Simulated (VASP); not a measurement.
Write the native input for VASP 6.6.1 that does the following.

- Task: single point
- Functional: PBE
- Dispersion: D3(BJ)
- Potentials or basis: VASP PAW PBE potentials, release 64 (Hf_pv, S, N)
- Cutoff: 520 eV
- k mesh: 9 × 9 × 1
- Occupations: gaussian, width 0.05 eV
- Spin: no spin polarisation
- Dipole correction: yes
- Further INCAR settings: ALGO = Normal; EDIFF = 1e-06; NBANDS = 24; NELMDL = -8

The structure of HfS2N2 lies in POSCAR:

```
HfS2N2
1.0
    3.5128933307      0.0000000000      0.0000000000
   -1.7564466654      3.0422548652      0.0000000000
    0.0000000000      0.0000000000     21.6400026297
Hf S N
1 2 2
Direct
    0.0000000000      0.0000000000      0.2573937448
    0.3333333333      0.6666666667      0.3299446286
    0.3333333333      0.6666666667      0.1848428611
    0.3333333333      0.8333333333      0.4639557028
    0.3333333333      0.8333333333      0.5147874896
```

These files were run (other wordings do the same):

INCAR

```
SYSTEM = HfS2N2
ALGO = Normal
DIPOL = 0.5 0.5 0.350
EDIFF = 1E-6
ENCUT = 520
GGA = PE
GGA_COMPAT = .FALSE.
IDIPOL = 3
ISIF = 2
ISMEAR = 0
IVDW = 12
LASPH = .TRUE.
LCHARG = .FALSE.
LDIPOL = .TRUE.
LREAL = .FALSE.
LWAVE = .FALSE.
NBANDS = 24
NELM = 120
NELMDL = -8
PREC = Accurate
SIGMA = 0.05
```

KPOINTS

```
k-points
0
G
  9 9 1
  0 0 0
```

Potentials or basis: VASP PAW PBE potentials, release 64 (Hf_pv, S, N).

Run with:

```console
$ cat potpaw_PBE.64/Hf_pv/POTCAR potpaw_PBE.64/S/POTCAR potpaw_PBE.64/N/POTCAR > POTCAR
$ mpirun -np 1 vasp_std > vasp.out
```

Results of the run:

The largest force is 2.164 eV/Å and the band gap on the k mesh is 1.02 eV (least direct gap 1.36 eV). The dispersion energy per atom is -0.178 eV.

Caveat: the standard files for N, O and F lose accuracy on very short bonds; spin-orbit coupling is left out, which moves the levels of the heavy elements.

Run time: 4 min on 1 thread of Intel(R) Xeon(R) 6975P-C (Granite Rapids), on a shared host, peak memory 0.49 GiB.
